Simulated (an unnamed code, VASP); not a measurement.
**GaN in VASP and in the unnamed code**

File POSCAR:

```
GaN
1.0
    0.0000000000      2.2489367689      2.2489367689
    2.2489367689      0.0000000000      2.2489367689
    2.2489367689      2.2489367689      0.0000000000
Ga N
1 1
Direct
   -0.0033498325      0.0033498325     -0.0033498325
    0.7666745462      0.7333254538      0.7666745462
```

File INCAR.step1:

```
SYSTEM = GaN
  ALGO = Normal
  EDIFF = 1E-4
  ENCUT = 520
  GGA = PE
  ISMEAR = 0
  LASPH = .TRUE.
  LCHARG = .FALSE.
  LREAL = .FALSE.
  LWAVE = .TRUE.
  NBANDS = 16
  NELM = 60
  PREC = Accurate
  SIGMA = 0.05
```

INCAR.step2

```
SYSTEM = GaN
  ALGO = Normal
  EDIFF = 1E-6
  ENCUT = 520
  ISIF = 2
  ISMEAR = 0
  ISTART = 1
  LASPH = .TRUE.
  LCHARG = .FALSE.
  LMIXTAU = .TRUE.
  LREAL = .FALSE.
  LWAVE = .FALSE.
  METAGGA = R2SCAN
  NBANDS = 16
  NELM = 60
  PREC = Accurate
  SIGMA = 0.05
```

File KPOINTS:

```
k-points
0
G
  10 10 10
  0 0 0
```

Input for the unnamed code:

```yaml
crystal:
  lattice:
    - [0.0, 2.2489367689, 2.2489367689]
    - [2.2489367689, 0.0, 2.2489367689]
    - [2.2489367689, 2.2489367689, 0.0]
  atoms:
    - { symbol: Ga, position: [-0.0033498325, 0.0033498325, -0.0033498325] }
    - { symbol: "N", position: [0.7666745462, 0.7333254538, 0.7666745462] }
basis:
  ecutwfc: 500
kpoints:
  mp_grid: { grid: [10, 10, 10] }
hamiltonian:
  xc: r2scan
scf:
  occupations: { method: gaussian, width: 0.05 }
output:
  forces: true
  stress: true
  eigenvalues: true
```

Change from the starting cell: mode 4 (546.1 1/cm) frozen in, largest displacement +0.075 Å.

Alike in both runs: task single point; functional r2SCAN; k mesh 10 × 10 × 10; occupations gaussian, width 0.05 eV; no spin polarisation.

|  | VASP | unnamed code |
| --- | --- | --- |
| version | VASP 6.6.1 | unnamed code |
| potentials or method | VASP PAW PBE potentials, release 64 (Ga_d, N) | scalar-relativistic, plane waves, PAW |
| plane-wave cutoff (eV) | 520 | 500 |
| valence electrons in the cell | 18 | 18 |

VASP gave:

| Property | Result |
| --- | --- |
| gap on the k mesh at the Fermi level (eV) | 2.01 |
| least direct gap on the mesh (eV) | 2.01 |
| pressure (GPa) | 1.9 |
| traceless stress, the component that is largest in VASP (GPa) | 5.68 |
| rms of the force components (eV/Å) | 0.672 |

Question: What did the unnamed code give for the same quantities?

Answer: gap on the k mesh at the Fermi level (eV): 2.02; least direct gap on the mesh (eV): 2.02; pressure (GPa): 0.8; traceless stress, the component that is largest in VASP (GPa): 5.37; rms of the force components (eV/Å): 0.658.

VASP's potentials were made for PBE, not for r2SCAN. Atom by atom the forces differ by 0.014 eV/Å (rms over components).

Run times:

|  | VASP | unnamed code |
| --- | --- | --- |
| wall time | not given | 5.1 s |
| run on | 1 core | 2 threads |
| processor | Intel Xeon Platinum 8259CL (Skylake/Cascade Lake) | Intel Xeon Platinum 8375C (Ice Lake) |
| launch command | `mpirun -np 1 vasp_std > vasp.out` | `dft run input.yaml --threads 2 --pin off --max-ram 5120MiB --backend cpu --events-out ev --progress --plain --runs-dir out` |

Each run was timed once on a shared host, so it is rough. A run may also have computed things that aren't shown. The unnamed code was a development build. These times show the scale of the cost.
